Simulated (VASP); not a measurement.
# InP in VASP: a series of runs

Runs on InP. Level: PBE+D3(BJ). Tasks: single point.

Everything below comes from runs of VASP 6.6.1. Logs are shortened: lines on timing, memory, paths and dates and some standing lists are left out, and cuts for length are marked.

## 1. The cell of the first run

The cell holds a slab with vacuum, 2 atoms: a = 4.203 Å, b = 4.203 Å, c = 28.000 Å, α = 90.00°, β = 90.00°, γ = 120.00°.

## 2. Single point, PBE+D3(BJ)

Contents of INCAR:

```
SYSTEM = InP
PREC = Accurate
ENCUT = 400
EDIFF = 1E-6
ISMEAR = 0
SIGMA = 0.02
LREAL = .FALSE.
LASPH = .TRUE.
NELM = 120
ALGO = Normal
ISIF = 2
LWAVE = .FALSE.
LCHARG = .TRUE.
LDIPOL = .TRUE.
IDIPOL = 3
DIPOL = 0.5 0.5 0.500
GGA = PE
IVDW = 12
LELF = .TRUE.
LVHAR = .TRUE.
LVACPOTAV = .TRUE.
NBANDS = 16
GGA_COMPAT = .FALSE.
NELMDL = -8
```

Contents of KPOINTS:

```
Automatic mesh
0
G
  9 9 1
  0 0 0
```

Contents of POSCAR:

```
InP
1.0
    4.2027855422      0.0000000000      0.0000000000
   -2.1013927711      3.6397190462      0.0000000000
    0.0000000000      0.0000000000     28.0000000000
In P
1 1
Direct
    0.3333333333      0.6666666667      0.5090041866
    0.6666666667      0.3333333333      0.4909958134
```

Potentials or basis: VASP PAW PBE potentials, release 64 (In_d, P).

Command:

```bash
> cat potpaw_PBE.64/In_d/POTCAR potpaw_PBE.64/P/POTCAR > POTCAR
> mpirun -np 1 vasp_std > vasp.out
```

OUTCAR:

```text
SYSTEM = InP
   PREC = Accurate
   ENCUT = 400
   EDIFF = 1E-6
   ISMEAR = 0
   LREAL = .FALSE.
   LASPH = .TRUE.
   NELM = 120
   ISIF = 2
   GGA = PE
   IVDW = 12
   NELMDL = -8
 IVDW          = 12

 ion  position               nearest neighbor table
   1  0.333  0.667  0.509-   2 2.48   2 2.48   2 2.48
   2  0.667  0.333  0.491-   1 2.48   1 2.48   1 2.48

  LATTYP: Found a hexagonal cell.
 ALAT       =     4.2027855422
 C/A-ratio  =     6.6622481016

  Lattice vectors:

 A1 = (   4.2027855422,   0.0000000000,   0.0000000000)
 A2 = (  -2.1013927711,   3.6397190462,   0.0000000000)
 A3 = (   0.0000000000,   0.0000000000,  28.0000000000)

Analysis of symmetry for initial positions (statically):
=====================================================================
 Subroutine PRICEL returns:
 Original cell was already a primitive cell.

 Routine SETGRP: Setting up the symmetry group for a
 hexagonal supercell.

 Subroutine GETGRP returns: Found  6 space group operations
 (whereof  6 operations were pure point group operations)
 out of a pool of 24 trial point group operations.

The static configuration has the point symmetry C_3v.

Analysis of symmetry for dynamics (positions and initial velocities):
=====================================================================
 Subroutine PRICEL returns:
 Original cell was already a primitive cell.

 Routine SETGRP: Setting up the symmetry group for a
 hexagonal supercell.

 Subroutine GETGRP returns: Found  6 space group operations
 (whereof  6 operations were pure point group operations)
 out of a pool of 24 trial point group operations.

The dynamic configuration has the point symmetry C_3v.

 Subroutine INISYM returns: Found  6 space group operations
 (whereof  6 operations are pure point group operations),
 and found     1 'primitive' translations

----------------------------------------------------------------------------------------

                                     Primitive cell

  volume of cell :     428.3148

  direct lattice vectors                    reciprocal lattice vectors
     4.202785542  0.000000000  0.000000000     0.237937432  0.137373241  0.000000000
    -2.101392771  3.639719046  0.000000000     0.000000000  0.274746481  0.000000000
     0.000000000  0.000000000 28.000000000     0.000000000  0.000000000  0.035714286

  length of vectors
     4.202785542  4.202785542 28.000000000     0.274746481  0.274746481  0.035714286

  position of ions in fractional coordinates (direct lattice)
     0.333333333  0.666666667  0.509004187
     0.666666667  0.333333333  0.490995813

  ion indices of the primitive-cell ions
   primitive index   ion index
                 1           1
                 2           2

----------------------------------------------------------------------------------------

 KPOINTS: Automatic mesh

Automatic generation of k-mesh.
 Grid dimensions read from file:
 generate k-points for:    9    9    1

 Generating k-lattice:

  Cartesian coordinates                     Fractional coordinates (reciprocal lattice)
     0.026437492  0.015263693  0.000000000     0.111111111  0.000000000  0.000000000
     0.000000000  0.030527387  0.000000000     0.000000000  0.111111111  0.000000000
     0.000000000  0.000000000  0.035714286     0.000000000  0.000000000  1.000000000

  Length of vectors
     0.030527387  0.030527387  0.035714286

  Shift w.r.t. Gamma in fractional coordinates (k-lattice)
     0.000000000  0.000000000  0.000000000

 Subroutine IBZKPT returns following result:
 ===========================================

 Found     12 irreducible k-points:

 Following reciprocal coordinates:
            Coordinates               Weight
  0.000000  0.000000  0.000000      1.000000
  0.111111  0.000000  0.000000      6.000000
  0.222222  0.000000  0.000000      6.000000
  0.333333  0.000000  0.000000      6.000000
  0.444444  0.000000  0.000000      6.000000
  0.111111  0.111111  0.000000      6.000000
  0.222222  0.111111  0.000000     12.000000
  0.333333  0.111111  0.000000     12.000000
  0.444444  0.111111  0.000000      6.000000
  0.222222  0.222222  0.000000      6.000000
  0.333333  0.222222  0.000000     12.000000
  0.333333  0.333333  0.000000      2.000000
   k-points           NKPTS =     12   k-points in BZ     NKDIM =     12   number of bands    NBANDS=     16
   number of dos      NEDOS =    301   number of ions     NIONS =      2
   total plane-waves  NPLWV = 150528
   dimension x,y,z NGX =    28 NGY =   28 NGZ =  192
   dimension x,y,z NGXF=    56 NGYF=   56 NGZF=  384
   ions per type =               1   1
   NGX,Y,Z   is equivalent  to a cutoff of  11.08, 11.08, 11.40 a.u.
   NGXF,Y,Z  is equivalent  to a cutoff of  22.15, 22.15, 22.80 a.u.
 SYSTEM =  InP
   PREC   = accura    normal or accurate (medium, high low for compatibility)
   ISTART =      0    job   : 0-new  1-cont  2-samecut
   ICHARG =      2    charge: 1-file 2-atom 10-const
   ISPIN  =      1    spin polarized calculation?
   LNONCOLLINEAR =      F non collinear calculations
   LSORBIT =      F    spin-orbit coupling
   LASPH  =      T    aspherical Exc in radial PAW
   ENCUT  =  400.0 eV  29.40 Ry    5.42 a.u.   6.85  6.85 45.66*2*pi/ulx,y,z
   NELM   =    120;   NELMIN=  2; NELMDL= -8     # of ELM steps
   EDIFF  = 0.1E-05   stopping-criterion for ELM
   LREAL  =      F    real-space projection
   EDIFFG = 0.1E-04   stopping-criterion for IOM
   NSW    =      0    number of steps for IOM
   IBRION =     -1    ionic relax: 0-MD 1-quasi-New 2-CG
   NFREE  =      0    steps in history (QN), initial steepest desc. (CG)
   ISIF   =      2    stress and relaxation
   ISYM   =      2    0-nonsym 1-usesym 2-fastsym
   POTIM  = 0.5000    time-step for ionic-motion
   TEBEG  =    0.0;   TEEND  =   0.0 temperature during run
   PSTRESS=    0.0 pullay stress
   NELECT =      18.0000    total number of electrons
   NUPDOWN=      -1.0000    fix difference up-down
   EMIN   =  10.00;   EMAX   =-10.00  energy-range for DOS
   EFERMI =   0.00;   METHOD = LEGACY
   ISMEAR =     0;   SIGMA  =   0.02  broadening in eV -4-tet -1-fermi 0-gaus
   EFERMI_NEDOS =   21; number of points for ismear=-14 and -15
   IALGO  =     38    algorithm
   IMIX   =      4    mixing-type and parameters
     AMIX     =   0.40;   BMIX     =  1.00
     AMIX_MAG =   1.60;   BMIX_MAG =  1.00
  volume/ion in A,a.u.               =     214.16      1445.21
  Fermi-wavevector in a.u.,A,eV,Ry     =   0.569173  1.075582  4.407722  0.323958
  Thomas-Fermi vector in A             =   1.608704
   LORBIT       =      0    0 simple, 1 ext, 2 COOP (PROOUT), +10 PAW based schemes
   GGA     = PE    functional components
   LHFCALC =     F    Hartree Fock is set to
   AEXX    =    0.0000 exact exchange contribution
   IVDW    =    12    specifies the selected vdW correction
   LEPSILON=     F    determine dielectric tensor
   LRPA    =     F    only Hartree local field effects (RPA)
 non-spin polarized calculation
 Gauss-broadening in eV      SIGMA  =   0.02
  energy-cutoff  :      400.00
  volume of cell :      428.31
 maximum number of plane-waves:      7827
 NGX is ok and might be reduce to    28
   NGX = 13   NGY = 13   NGZ = 91

 dipolmoment           0.000000      0.000000      0.000002 electrons x Angstroem

 number of electron      18.0000014 magnetization

 dipolmoment           0.000000      0.000000     -0.086285 electrons x Angstroem

 Free energy of the ion-electron system (eV)
  ---------------------------------------------------
  ext. energy  EPLUGINS =         0.00000000
  ---------------------------------------------------
  free energy    TOTEN  =        -7.54304463 eV

  energy without entropy =       -7.54304463  energy(sigma->0) =       -7.54304463

 E-fermi :  -3.8626     XC(G=0):  -1.5635

 val. band max:       -3.9880142001   @ k =   0.3333   0.3333   0.0000
 cond. band min:      -2.8327656145   @ k =   0.0000   0.0000   0.0000
 fundamental gap:      1.1552485856
 Fermi energy:        -3.8625869860

 k-point     1 :       0.0000    0.0000    0.0000
  band No.  band energies     occupation
      1     -18.0682      2.00000
      2     -17.9279      2.00000
      3     -17.9279      2.00000
      4     -17.8291      2.00000
      5     -17.8291      2.00000
      6     -14.0642      2.00000
[... 8 lines left out ...]
     15       1.1783      0.00000
     16       1.4065      0.00000

 k-point     2 :       0.1111    0.0000    0.0000
  band No.  band energies     occupation
      1     -18.0634      2.00000
      2     -17.9318      2.00000
      3     -17.9219      2.00000
      4     -17.8317      2.00000
      5     -17.8265      2.00000
      6     -13.9589      2.00000
[... 8 lines left out ...]
     15       1.4212      0.00000
     16       1.4732      0.00000

 k-point     3 :       0.2222    0.0000    0.0000
  band No.  band energies     occupation
      1     -18.0562      2.00000
      2     -17.9373      2.00000
      3     -17.9088      2.00000
      4     -17.8379      2.00000
      5     -17.8174      2.00000
      6     -13.6565      2.00000
[... 8 lines left out ...]
     15       1.8757      0.00000
     16       2.3896      0.00000

 k-point     4 :       0.3333    0.0000    0.0000
  band No.  band energies     occupation
      1     -18.0572      2.00000
      2     -17.9356      2.00000
      3     -17.8982      2.00000
      4     -17.8441      2.00000
      5     -17.8024      2.00000
      6     -13.2174      2.00000
[... 8 lines left out ...]
     15       2.8404      0.00000
     16       3.0617      0.00000
[... 96 lines left out ...]
 k-point    10 :       0.2222    0.2222    0.0000
  band No.  band energies     occupation
      1     -18.0456      2.00000
      2     -17.9411      2.00000
      3     -17.8978      2.00000
      4     -17.8431      2.00000
      5     -17.8025      2.00000
      6     -12.9835      2.00000
[... 8 lines left out ...]
     15       2.5715      0.00000
     16       2.9617      0.00000

 k-point    11 :       0.3333    0.2222    0.0000
  band No.  band energies     occupation
      1     -18.0420      2.00000
      2     -17.9383      2.00000
      3     -17.8980      2.00000
      4     -17.8430      2.00000
      5     -17.8000      2.00000
      6     -12.6489      2.00000
[... 8 lines left out ...]
     15       3.4578      0.00000
     16       3.7434      0.00000

 k-point    12 :       0.3333    0.3333    0.0000
  band No.  band energies     occupation
      1     -18.0348      2.00000
      2     -17.9399      2.00000
      3     -17.8996      2.00000
      4     -17.8408      2.00000
      5     -17.8038      2.00000
      6     -12.5187      2.00000
[... 8 lines left out ...]
     15       3.8128      0.00000
     16       4.0088      0.00000

------------------------ aborting loop because EDIFF is reached ----------------------------------------

 Edisp (eV)   -0.25888

 E8    (eV) :    -0.1223

  FORCE on cell =-STRESS in cart. coord.  units (eV):
  Direction    XX          YY          ZZ          XY          YZ          ZX
  --------------------------------------------------------------------------------------
  -------------------------------------------------------------------------------------
  Total      -0.04023    -0.04023    -0.01787    -0.00000    -0.00000     0.00000
  in kB      -0.15050    -0.15050    -0.06685    -0.00000    -0.00000     0.00000
  external pressure =       -0.12 kB  Pullay stress =        0.00 kB

 VOLUME and BASIS-vectors are now :
 -----------------------------------------------------------------------------
  energy-cutoff  :      400.00
  volume of cell :      428.31
      direct lattice vectors                 reciprocal lattice vectors
     4.202785542  0.000000000  0.000000000     0.237937432  0.137373241  0.000000000
    -2.101392771  3.639719046  0.000000000     0.000000000  0.274746481  0.000000000
     0.000000000  0.000000000 28.000000000     0.000000000  0.000000000  0.035714286

 POSITION                                       TOTAL-FORCE (eV/Angst)
 -----------------------------------------------------------------------------------
     -0.00000      2.42648     14.25212         0.000000      0.000000     -0.001640
      2.10139      1.21324     13.74788        -0.000000     -0.000000      0.001640
 -----------------------------------------------------------------------------------
    total drift:                                0.000002     -0.000001      0.000574

  FREE ENERGIE OF THE ION-ELECTRON SYSTEM (eV)
  ---------------------------------------------------
  free  energy   TOTEN  =        -7.8019267897 eV

  energy  without entropy=       -7.8019267897  energy(sigma->0) =       -7.80192679

 vacuum level on the upper side and lower side of the slab         0.659         1.680
```

It took 2.4 min on 1 thread of Intel Xeon 8481C, shared host; peak memory 0.4 GiB.

Results:

```
Free energy                : -7.8019 eV
Band gap on the k mesh     : 1.16 eV (least direct gap 1.32 eV)
Dispersion energy per atom : -0.129 eV
```

Caveat: spin-orbit coupling is left out, which moves the levels of the heavy elements.

## 3. Single point, PBE+D3(BJ)

Contents of INCAR:

```
SYSTEM = InP
PREC = Accurate ; ENCUT = 400
EDIFF = 1E-6 ; ISMEAR = 0
SIGMA = 0.05 ; LREAL = .FALSE.
LASPH = .TRUE. ; NELM = 120
ALGO = Normal ; ISIF = 2
LWAVE = .FALSE. ; LCHARG = .TRUE.
LDIPOL = .TRUE. ; IDIPOL = 3
DIPOL = 0.5 0.5 0.230 ; GGA = PE
IVDW = 12 ; LELF = .TRUE.
LVHAR = .TRUE. ; LVACPOTAV = .TRUE.
NBANDS = 46 ; GGA_COMPAT = .FALSE.
NELMDL = -8
```

Contents of KPOINTS:

```
regular mesh
0
G
  6 6 1
  0 0 0
```

Contents of POSCAR:

```
InP
1.0
    8.4055718184      0.0000000000      0.0000000000
   -4.2027859092      7.2794387281      0.0000000000
    0.0000000000      0.0000000000     18.5042334694
In P
4 4
Direct
    0.1666666667      0.3333333333      0.2434163770
    0.1666666667      0.8333333333      0.2434163770
    0.6666666667      0.3333333333      0.2434163770
    0.6666666667      0.8333333333      0.2434163770
    0.3333333333      0.1666666667      0.2161667494
    0.3333333333      0.6666666667      0.2161667494
    0.8333333333      0.1666666667      0.2161667494
    0.8333333333      0.6666666667      0.2161667494
```

Potentials or basis: VASP PAW PBE potentials, release 64 (In_d, P).

Command:

```bash
> cat potpaw_PBE.64/In_d/POTCAR potpaw_PBE.64/P/POTCAR > POTCAR
> mpirun -np 1 vasp_std > vasp.out
```

Run time: 11 min. Hardware: 1 thread of Oxide Virtual Turin-like, shared host; peak memory 0.8 GiB.

It converged, with:

| Property | Result |
| --- | --- |
| Free energy | -31.2119 eV |
| Band gap on the k mesh | 1.16 eV |
| Dispersion energy per atom | -0.130 eV |

Forces on the atoms (eV/Å):
```
In   0.000  0.000 -0.002
In   0.000  0.000 -0.002
In   0.000  0.000 -0.002
In   0.000  0.000 -0.002
P    0.000  0.000  0.002
P    0.000  0.000  0.002
P    0.000  0.000  0.002
P    0.000  0.000  0.002
```

Levels at points of the mesh, in eV from the valence-band top:
| k point | band 32 | band 33 | band 34 | band 35 | band 36 | band 37 | band 38 | band 39 | band 40 | band 41 |
| --- | --- | --- | --- | --- | --- | --- | --- | --- | --- | --- |
| (0.00, 0.00, 0.00) | -0.36 | -0.36 | -0.36 | -0.16 | -0.16 | 1.16 | 2.03 | 2.03 | 2.03 | 2.83 |
| (0.50, 0.00, 0.00) | -1.16 | -0.91 | -0.91 | -0.33 | -0.33 | 2.41 | 2.41 | 2.50 | 2.50 | 3.56 |

Caveat: spin-orbit coupling is left out, which moves the levels of the heavy elements.
